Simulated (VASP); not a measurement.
A run of VASP 6.6.1 is set up as follows.

INCAR

```
SYSTEM = Mg3HO3
PREC = Accurate
ENCUT = 520
EDIFF = 1E-6
ISMEAR = 0
SIGMA = 0.05
LREAL = .FALSE.
LASPH = .TRUE.
NELM = 200
ALGO = Normal
ISIF = 2
LWAVE = .FALSE.
LCHARG = .FALSE.
ISPIN = 2
MAGMOM = 0 0 0 0 0 0 1
LORBIT = 11
LDIPOL = .TRUE.
IDIPOL = 3
DIPOL = 0.5 0.5 0.310
GGA = PS
NBANDS = 26
GGA_COMPAT = .FALSE.
NELMDL = -8
```

Contents of KPOINTS:

```
regular mesh
0
G
  9 9 1
  0 0 0
```

File POSCAR:

```
Mg3HO3
1.0
    2.9804137519      0.0000000000      0.0000000000
    0.0000000000      2.9804137519      0.0000000000
    0.0000000000      0.0000000000     21.2399431533
Mg O H
3 3 1
Direct
    0.5000000000      0.5000000000      0.1883244212
    0.0000000000      0.0000000000      0.2877909891
    0.5000000000      0.5000000000      0.3857349348
    0.0000000000      0.0000000000      0.1883244212
    0.5000000000      0.5000000000      0.2873494718
    0.0000000000      0.0000000000      0.3879456312
    0.3333333333      0.0000000000      0.4411472802
```

Potentials or basis: VASP PAW PBE potentials, release 64 (Mg, O, H).

Launch:

```bash
$ cat potpaw_PBE.64/Mg/POTCAR potpaw_PBE.64/O/POTCAR potpaw_PBE.64/H/POTCAR > POTCAR
$ mpirun -np 1 vasp_std > vasp.out
```

(1) What does it give for the largest force?

(2) What does it give for the site moments?

(3) Estimate the net moment.

Answers

(1) 1.291 eV/Å.

(2) Mg -0.00, +0.01 (each value once); O +0.00, +0.01, +0.19; H +0.17 μB.

(3) 0.72 μB per cell.

Caveat: a moment this small can come from the mesh or the smearing; the PAW data sets were made with another functional, which shifts forces and pressure a little.

Timing: the PBEsol single point behind this (7 atoms in its input) needed 12 min on one MPI rank of virtual AMD Turin. The host was shared with other jobs, which can slow a run.
